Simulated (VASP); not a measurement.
# C (R-3m) in VASP: notebook

C is run at these levels: PBE+D3(BJ); tasks: single point.

Program: VASP 6.6.1. These are calculated values, not measurements. Logs are shortened: lines on timing, memory, paths and dates and some standing lists are left out, and cuts for length are marked.

**1. The cell of the first run**

The structure is trigonal, space group R-3m (No. 166). Conventional cell: a = 2.428 Å, b = 2.428 Å, c = 21.116 Å, α = 90.00°, β = 90.00°, γ = 120.00°. Within 1.9 Å of C (site symmetry 3m) lie 3 C at 1.40 Å. C (site symmetry 3m) has 3 C at 1.40 Å within 1.9 Å.

**2. Single point, PBE+D3(BJ) (strain -0.015 along x and y, +0.015 along z)**

INCAR reads:

```
PREC = Accurate
ENCUT = 520
EDIFF = 1E-6
ISMEAR = 0
SIGMA = 0.03
LREAL = F
LASPH = T
NELM = 60
ALGO = Normal
ISIF = 2
LWAVE = F
LCHARG = F
GGA = PE
IVDW = 12
NBANDS = 16
```

KPOINTS reads:

```
Automatic mesh
0
Gamma
  18 18 18
```

POSCAR reads:

```
C
1.0
    1.2139528335      0.7008759952      7.0386793458
   -1.2139528335      0.7008759952      7.0386793458
    0.0000000000     -1.4017519905      7.0386793458
C
4
Direct
    0.0811523517      0.0811523517      0.0811523517
    0.9188476483      0.9188476483      0.9188476483
    0.2521616043      0.2521616043      0.2521616043
    0.7478383957      0.7478383957      0.7478383957
```

Potentials or basis: VASP PAW PBE potentials, release 64 (C).

Command:

```sh
$ cat potpaw_PBE.64/C/POTCAR > POTCAR
$ mpirun -np 1 vasp_std > vasp.out
```

OUTCAR:

```text
PREC = Accurate
   ENCUT = 520
   EDIFF = 1E-6
   ISMEAR = 0
   LREAL = F
   LASPH = T
   NELM = 60
   ISIF = 2
   GGA = PE
   IVDW = 12
 IVDW          = 12

 ion  position               nearest neighbor table
   1  0.081  0.081  0.081-   4 1.40   4 1.40   4 1.40
   2  0.919  0.919  0.919-   3 1.40   3 1.40   3 1.40
   3  0.252  0.252  0.252-   2 1.40   2 1.40   2 1.40
   4  0.748  0.748  0.748-   1 1.40   1 1.40   1 1.40

  LATTYP: Found a trigonal (rhomboedric) cell.
 ALAT       =     7.1769015303
 COS(alpha) =     0.9427784462

  Lattice vectors:

 A1 = (   1.2139528335,   0.7008759952,   7.0386793458)
 A2 = (  -1.2139528335,   0.7008759952,   7.0386793458)
 A3 = (   0.0000000000,  -1.4017519905,   7.0386793458)

Analysis of symmetry for initial positions (statically):
=====================================================================
 Subroutine PRICEL returns:
 Original cell was already a primitive cell.

 Routine SETGRP: Setting up the symmetry group for a
 trigonal (rhombohedral) supercell.

 Subroutine GETGRP returns: Found 12 space group operations
 (whereof 12 operations were pure point group operations)
 out of a pool of 12 trial point group operations.

The static configuration has the point symmetry D_3d.

Analysis of symmetry for dynamics (positions and initial velocities):
=====================================================================
 Subroutine PRICEL returns:
 Original cell was already a primitive cell.

 Routine SETGRP: Setting up the symmetry group for a
 trigonal (rhombohedral) supercell.

 Subroutine GETGRP returns: Found 12 space group operations
 (whereof 12 operations were pure point group operations)
 out of a pool of 12 trial point group operations.

The dynamic configuration has the point symmetry D_3d.

 Subroutine INISYM returns: Found 12 space group operations
 (whereof 12 operations are pure point group operations),
 and found     1 'primitive' translations

----------------------------------------------------------------------------------------

                                     Primitive cell

  volume of cell :      35.9323

  direct lattice vectors                    reciprocal lattice vectors
     1.213952834  0.700875995  7.038679346     0.411877617  0.237797653  0.047357369
    -1.213952834  0.700875995  7.038679346    -0.411877617  0.237797653  0.047357369
     0.000000000 -1.401751990  7.038679346     0.000000000 -0.475595306  0.047357369

  length of vectors
     7.176901530  7.176901530  7.176901530     0.477947293  0.477947293  0.477947293

  position of ions in fractional coordinates (direct lattice)
     0.081152352  0.081152352  0.081152352
     0.918847648  0.918847648  0.918847648
     0.252161604  0.252161604  0.252161604
     0.747838396  0.747838396  0.747838396

  ion indices of the primitive-cell ions
   primitive index   ion index
                 1           1
                 2           2
                 3           3
                 4           4

----------------------------------------------------------------------------------------

 KPOINTS: Automatic mesh

Automatic generation of k-mesh.
 Grid dimensions read from file:
 generate k-points for:   18   18   18

 Generating k-lattice:

  Cartesian coordinates                     Fractional coordinates (reciprocal lattice)
     0.022882090  0.013210981  0.002630965     0.055555556  0.000000000  0.000000000
    -0.022882090  0.013210981  0.002630965     0.000000000  0.055555556  0.000000000
     0.000000000 -0.026421961  0.002630965     0.000000000  0.000000000  0.055555556

  Length of vectors
     0.026552627  0.026552627  0.026552627

  Shift w.r.t. Gamma in fractional coordinates (k-lattice)
     0.000000000  0.000000000  0.000000000

 Subroutine IBZKPT returns following result:
 ===========================================

 Found    580 irreducible k-points:

 Following reciprocal coordinates:
            Coordinates               Weight
  0.000000  0.000000  0.000000      1.000000
  0.055556  0.000000  0.000000      6.000000
  0.111111  0.000000  0.000000      6.000000
  0.166667  0.000000  0.000000      6.000000
  0.222222 -0.000000  0.000000      6.000000
  0.277778  0.000000  0.000000      6.000000
[... 16 lines left out ...]
 -0.277778  0.055556  0.000000     12.000000
 -0.222222  0.055556  0.000000     12.000000
 [... further k-points ...]
   k-points           NKPTS =    580   k-points in BZ     NKDIM =    580   number of bands    NBANDS=     16
   number of dos      NEDOS =    301   number of ions     NIONS =      4
   total plane-waves  NPLWV = 157464
   dimension x,y,z NGX =    54 NGY =   54 NGZ =   54
   dimension x,y,z NGXF=   108 NGYF=  108 NGZF=  108
   ions per type =               4
   NGX,Y,Z   is equivalent  to a cutoff of  12.51, 12.51, 12.51 a.u.
   NGXF,Y,Z  is equivalent  to a cutoff of  25.02, 25.02, 25.02 a.u.
 SYSTEM =  unknown system
   PREC   = accura    normal or accurate (medium, high low for compatibility)
   ISTART =      0    job   : 0-new  1-cont  2-samecut
   ICHARG =      2    charge: 1-file 2-atom 10-const
   ISPIN  =      1    spin polarized calculation?
   LNONCOLLINEAR =      F non collinear calculations
   LSORBIT =      F    spin-orbit coupling
   LASPH  =      T    aspherical Exc in radial PAW
   ENCUT  =  520.0 eV  38.22 Ry    6.18 a.u.  13.34 13.34 13.34*2*pi/ulx,y,z
   NELM   =     60;   NELMIN=  2; NELMDL= -5     # of ELM steps
   EDIFF  = 0.1E-05   stopping-criterion for ELM
   LREAL  =      F    real-space projection
   EDIFFG = 0.1E-04   stopping-criterion for IOM
   NSW    =      0    number of steps for IOM
   IBRION =     -1    ionic relax: 0-MD 1-quasi-New 2-CG
   NFREE  =      0    steps in history (QN), initial steepest desc. (CG)
   ISIF   =      2    stress and relaxation
   ISYM   =      2    0-nonsym 1-usesym 2-fastsym
   POTIM  = 0.5000    time-step for ionic-motion
   TEBEG  =    0.0;   TEEND  =   0.0 temperature during run
   PSTRESS=    0.0 pullay stress
   NELECT =      16.0000    total number of electrons
   NUPDOWN=      -1.0000    fix difference up-down
   EMIN   =  10.00;   EMAX   =-10.00  energy-range for DOS
   EFERMI =   0.00;   METHOD = LEGACY
   ISMEAR =     0;   SIGMA  =   0.03  broadening in eV -4-tet -1-fermi 0-gaus
   EFERMI_NEDOS =   21; number of points for ismear=-14 and -15
   IALGO  =     38    algorithm
   IMIX   =      4    mixing-type and parameters
     AMIX     =   0.40;   BMIX     =  1.00
     AMIX_MAG =   1.60;   BMIX_MAG =  1.00
  volume/ion in A,a.u.               =       8.98        60.62
  Fermi-wavevector in a.u.,A,eV,Ry     =   1.250124  2.362391 21.263314  1.562809
  Thomas-Fermi vector in A             =   2.384133
   LORBIT       =      0    0 simple, 1 ext, 2 COOP (PROOUT), +10 PAW based schemes
   GGA     = PE    functional components
   LHFCALC =     F    Hartree Fock is set to
   AEXX    =    0.0000 exact exchange contribution
   IVDW    =    12    specifies the selected vdW correction
   LEPSILON=     F    determine dielectric tensor
   LRPA    =     F    only Hartree local field effects (RPA)
 non-spin polarized calculation
 Gauss-broadening in eV      SIGMA  =   0.03
  energy-cutoff  :      520.00
  volume of cell :       35.93
 maximum number of plane-waves:       992
 NGX is ok and might be reduce to    54

 number of electron      16.0000000 magnetization

 Free energy of the ion-electron system (eV)
  ---------------------------------------------------
  ext. energy  EPLUGINS =         0.00000000
  ---------------------------------------------------
  free energy    TOTEN  =       -36.78876042 eV

  energy without entropy =      -36.78876042  energy(sigma->0) =      -36.78876042

 E-fermi :   4.5431     XC(G=0): -10.0735

 val. band max:        4.4344019518   @ k =  -0.3333   0.3333   0.0000
 cond. band min:       4.6519730667   @ k =  -0.3333   0.3333   0.0000
 fundamental gap:      0.2175711149
 Fermi energy:         4.5431319300

 k-point     1 :       0.0000    0.0000    0.0000
  band No.  band energies     occupation
      1     -15.4375      2.00000
      2     -15.2323      2.00000
      3      -4.0928      2.00000
      4      -2.5727      2.00000
      5       1.5454      2.00000
      6       1.5454      2.00000
[... 8 lines left out ...]
     15      16.5481      0.00000
     16      16.5728      0.00000

 k-point     2 :       0.0556    0.0000    0.0000
  band No.  band energies     occupation
      1     -15.3619      2.00000
      2     -15.1580      2.00000
      3      -3.9994      2.00000
      4      -2.4864      2.00000
      5       1.2393      2.00000
      6       1.2461      2.00000
[... 8 lines left out ...]
     15      16.2717      0.00000
     16      16.3042      0.00000

 k-point     3 :       0.1111    0.0000    0.0000
  band No.  band energies     occupation
      1     -15.1353      2.00000
      2     -14.9353      2.00000
      3      -3.7202      2.00000
      4      -2.2283      2.00000
      5       0.4012      2.00000
      6       0.4165      2.00000
[... 8 lines left out ...]
     15      15.4835      0.00000
     16      15.5542      0.00000

 k-point     4 :       0.1667    0.0000    0.0000
  band No.  band energies     occupation
      1     -14.7590      2.00000
      2     -14.5653      2.00000
      3      -3.2581      2.00000
      4      -1.8021      2.00000
      5      -0.8043      2.00000
      6      -0.7783      2.00000
[... 8 lines left out ...]
     15      15.8327      0.00000
     16      15.8455      0.00000
[... 324 lines left out ...]
 k-point    22 :      -0.3333    0.0556   -0.0000
  band No.  band energies     occupation
      1     -12.2507      2.00000
      2     -12.0921      2.00000
      3      -5.9464      2.00000
      4      -5.8775      2.00000
      5      -1.7681      2.00000
      6      -1.7563      2.00000
[... 8 lines left out ...]
     15      19.5442      0.00000
     16      21.0756      0.00000

 k-point    23 :      -0.2778    0.0556    0.0000
  band No.  band energies     occupation
      1     -13.1255      2.00000
      2     -12.9542      2.00000
      3      -4.4608      2.00000
      4      -4.4065      2.00000
      5      -1.3374      2.00000
      6      -1.3255      2.00000
[... 8 lines left out ...]
     15      19.4213      0.00000
     16      19.7876      0.00000

 k-point    24 :      -0.2222    0.0556    0.0000
  band No.  band energies     occupation
      1     -13.8642      2.00000
      2     -13.6819      2.00000
      3      -2.9659      2.00000
      4      -2.9260      2.00000
      5      -2.1800      2.00000
      6      -0.7932      2.00000
[... 8 lines left out ...]
     15      17.9837      0.00000
     16      18.0667      0.00000

 [... further k-points ...]

------------------------ aborting loop because EDIFF is reached ----------------------------------------

 Edisp (eV)   -0.58964

 E8    (eV) :    -0.1660

  FORCE on cell =-STRESS in cart. coord.  units (eV):
  Direction    XX          YY          ZZ          XY          YZ          ZX
  --------------------------------------------------------------------------------------
  -------------------------------------------------------------------------------------
  Total       4.73747     4.73747    -0.14726    -0.00000     0.00000     0.00000
  in kB     211.23794   211.23794    -6.56626    -0.00000     0.00000     0.00000
  external pressure =      138.64 kB  Pullay stress =        0.00 kB

 VOLUME and BASIS-vectors are now :
 -----------------------------------------------------------------------------
  energy-cutoff  :      520.00
  volume of cell :       35.93
      direct lattice vectors                 reciprocal lattice vectors
     1.213952834  0.700875995  7.038679346     0.411877617  0.237797653  0.047357369
    -1.213952834  0.700875995  7.038679346    -0.411877617  0.237797653  0.047357369
     0.000000000 -1.401751990  7.038679346     0.000000000 -0.475595306  0.047357369

 POSITION                                       TOTAL-FORCE (eV/Angst)
 -----------------------------------------------------------------------------------
      0.00000     -0.00000      1.71362         0.000000     -0.000000      0.002575
      0.00000     -0.00000     19.40242         0.000000      0.000000     -0.002575
      0.00000     -0.00000      5.32465         0.000000     -0.000000      0.000655
      0.00000     -0.00000     15.79138         0.000000      0.000000     -0.000655
 -----------------------------------------------------------------------------------
    total drift:                               -0.000000     -0.000000      0.000000

  FREE ENERGIE OF THE ION-ELECTRON SYSTEM (eV)
  ---------------------------------------------------
  free  energy   TOTEN  =       -37.3783996889 eV

  energy  without entropy=      -37.3783996885  energy(sigma->0) =      -37.37839969
```

Wall time 57 min (1 thread of Intel Xeon 8259CL, shared host); peak memory 0.54 GiB.

Results:

```yaml
Free_energy: -37.3784 eV
Pressure: 13.9 GPa
Dispersion_energy_per_atom: -0.147 eV
```

Forces in eV/Å, atoms in the order of the input:
```
C    0.000  0.000  0.003
C    0.000  0.000 -0.003
C    0.000  0.000  0.001
C    0.000  0.000 -0.001
```

Stress tensor (GPa, compression positive):
```
21.12  0.00  0.00
 0.00 21.12  0.00
 0.00  0.00 -0.66
```

Caveat: the cell differs from its parent crystal (strain -0.015 along x and y, +0.015 along z); the stress differs along the axes, from -1 to 21 GPa.

**3. Single point, PBE+D3(BJ) (strain -0.015 along x and y, +0.030 along z)**

INCAR reads:

```
PREC = Accurate ; ENCUT = 520
EDIFF = 1E-7 ; ISMEAR = 0
SIGMA = 0.03 ; LREAL = F
LASPH = T ; NELM = 80
ALGO = Normal ; ISIF = 2
LWAVE = F ; LCHARG = T
GGA = PE ; IVDW = 12
LELF = T ; LVHAR = T
NBANDS = 16
```

KPOINTS is that of step 2.

POSCAR reads:

```
C
1.0
    1.2139528335      0.7008759952      7.1426992376
   -1.2139528335      0.7008759952      7.1426992376
    0.0000000000     -1.4017519905      7.1426992376
C
4
Direct
    0.0811523517      0.0811523517      0.0811523517
    0.9188476483      0.9188476483      0.9188476483
    0.2521616043      0.2521616043      0.2521616043
    0.7478383957      0.7478383957      0.7478383957
```

Potentials or basis: VASP PAW PBE potentials, release 64 (C).

Command:

```sh
$ cat potpaw_PBE.64/C/POTCAR > POTCAR
$ mpirun -np 1 vasp_std > vasp.out
```

It took 68 min on 1 thread of Intel Xeon 8259CL, shared host; peak memory 0.55 GiB.

Results (log left out):

```
Free energy                : -37.3760 eV
Pressure                   : 13.6 GPa
Dispersion energy per atom : -0.145 eV
```

Forces in eV/Å, atoms in the order of the input:
```
C    0.000  0.000  0.003
C    0.000  0.000 -0.003
C    0.000  0.000  0.002
C    0.000  0.000 -0.002
```

Stress tensor (GPa, compression positive):
```
20.85  0.00  0.00
 0.00 20.85  0.00
 0.00  0.00 -0.99
```

Caveat: the cell differs from its parent crystal (strain -0.015 along x and y, +0.030 along z); the stress differs along the axes, from -1 to 21 GPa.

(Continued in part 2 of 2.)
